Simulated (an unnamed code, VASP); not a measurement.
# Two plane-wave programs on HRh8

INCAR

```
ALGO = Normal
EDIFF = 1E-7
EDIFFG = -0.0325
ENCUT = 600
GGA = PE
IBRION = 2
ISIF = 3
ISMEAR = 0
LASPH = True
LCHARG = False
LREAL = False
LWAVE = False
NELM = 100
NSW = 90
PREC = Accurate
SIGMA = 0.1
```

File KPOINTS:

```
k-points
0
Gamma
  4 4 4
```

POSCAR

```
HRh8
1.0
    0.0000000000      3.8303804066      3.8303804066
    3.8303804066      0.0000000000      3.8303804066
    3.8303804066      3.8303804066      0.0000000000
Rh H
8 1
Direct
    0.0000000000      0.0000000000      0.0000000000
    0.0000000000      0.0000000000      0.5000000000
    0.0000000000      0.5000000000      0.0000000000
    0.0000000000      0.5000000000      0.5000000000
    0.5000000000      0.0000000000      0.0000000000
    0.5000000000      0.0000000000      0.5000000000
    0.5000000000      0.5000000000      0.0000000000
    0.5000000000      0.5000000000      0.5000000000
    0.2500000000      0.2500000000      0.2500000000
```

Input for the unnamed code:

```yaml
crystal:
  lattice:
    - [0.0, 3.8303804066, 3.8303804066]
    - [3.8303804066, 0.0, 3.8303804066]
    - [3.8303804066, 3.8303804066, 0.0]
  atoms:
    - { symbol: Rh, position: [0.0, 0.0, 0.0] }
    - { symbol: Rh, position: [0.0, 0.0, 0.5] }
    - { symbol: Rh, position: [0.0, 0.5, 0.0] }
    - { symbol: Rh, position: [0.0, 0.5, 0.5] }
    - { symbol: Rh, position: [0.5, 0.0, 0.0] }
    - { symbol: Rh, position: [0.5, 0.0, 0.5] }
    - { symbol: Rh, position: [0.5, 0.5, 0.0] }
    - { symbol: Rh, position: [0.5, 0.5, 0.5] }
    - { symbol: H, position: [0.25, 0.25, 0.25] }
basis:
  ecutwfc: 420
kpoints:
  mp_grid: { grid: [4, 4, 4] }
hamiltonian:
  xc: pbe
scf:
  occupations: { method: gaussian, width: 0.1 }
output:
  forces: true
  stress: true
  eigenvalues: true
relax:
  adjacent_minimum: "off"
  f_tol: 0.0325
  max_steps: 70
  cell: { stress_tol: 0.24 }
```

Alike in both runs: task relaxation of cell and atoms; functional PBE; k mesh 4 × 4 × 4; occupations gaussian, width 0.1 eV; no spin polarisation.

|  | VASP | unnamed code |
| --- | --- | --- |
| version | VASP 6.6.1 | unnamed code |
| potentials or method | VASP PAW PBE potentials, release 64 (Rh_pv, H) | scalar-relativistic, plane waves, PAW |
| plane-wave cutoff (eV) | 600 | 420 |
| valence electrons in the cell | 121 | 137 |

The unnamed code gave:

```
gap on the k mesh at the Fermi level, each at its own relaxed structure (eV)  : none
relaxed volume (Å³/atom)                                                      : 12.81
relaxed length of the cell vector where the two differ most in proportion (Å) : 5.463
```

Problem. Estimate VASP's values.

Solution. gap on the k mesh at the Fermi level, each at its own relaxed structure (eV): none; relaxed volume (Å³/atom): 12.79; relaxed length of the cell vector where the two differ most in proportion (Å): 5.460.

A gap of «none» marks a metal or a gap that the smearing closes. VASP's potentials hold 121 valence electrons a cell and the unnamed code's 137, so a difference there can come from the potentials and not from the codes.

Time and hardware:

- unnamed code: 10 s of wall time on 2 threads of an Arm Neoverse V2, started by `dft run input.yaml --threads 2 --pin off --max-ram 5120MiB --backend cpu --events-out ev --progress --plain --runs-dir out`.

Each run was timed once on a host shared with other jobs, which can slow it. The unnamed code's time covers its whole relaxation, of 5 steps. The unnamed code was a development build.
